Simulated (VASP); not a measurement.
YHg, 2 atoms in the cell. The structure is cubic, space group Pm-3m (No. 221). The conventional cell has a = 3.680 Å, b = 3.680 Å, c = 3.680 Å, α = 90.00°, β = 90.00°, γ = 90.00°. Y (site symmetry m-3m) has 8 Hg at 3.19 Å and 6 Y at 3.68 Å within 4.2 Å. Within 4.2 Å of Hg (site symmetry m-3m) lie 8 Y at 3.19 Å and 6 Hg at 3.68 Å. 

| Property | Result |
| --- | --- |
| Program | VASP 6.6.1 |
| Task | electric field gradients |
| Functional | LDA |
| Potentials or basis | VASP PAW LDA potentials, release 64 (Y_sv, Hg) |
| Cutoff | 400 eV |
| k mesh | 10 × 10 × 10 |
| Occupations | fermi-dirac, width 0.05 eV |
| Spin | collinear spin, zero start |
| Starting moments | [0.0, 0.0] μB |
| Hubbard terms | Y d U = 8.0 eV |
| Dipole correction | no |
| Further INCAR settings | ALGO = Normal; EDIFF = 1e-08; NBANDS = 22 |

Potentials or basis: VASP PAW LDA potentials, release 64 (Y_sv, Hg).

Launch:

```sh
$ cat potpaw_LDA.64/Y_sv/POTCAR potpaw_LDA.64/Hg/POTCAR > POTCAR
$ mpirun -np 1 vasp_std > vasp.out
```

Hardware: 1 thread of Intel(R) Xeon(R) Processor (Emerald Rapids), with other jobs on the host.

Q: Estimate the wall time of this run.

A: Wall time 41 s on 1 thread of Intel(R) Xeon(R) Processor (Emerald Rapids) (shared host), peak memory 0.2 GiB. Counts: scf iterations 15, k points 56.
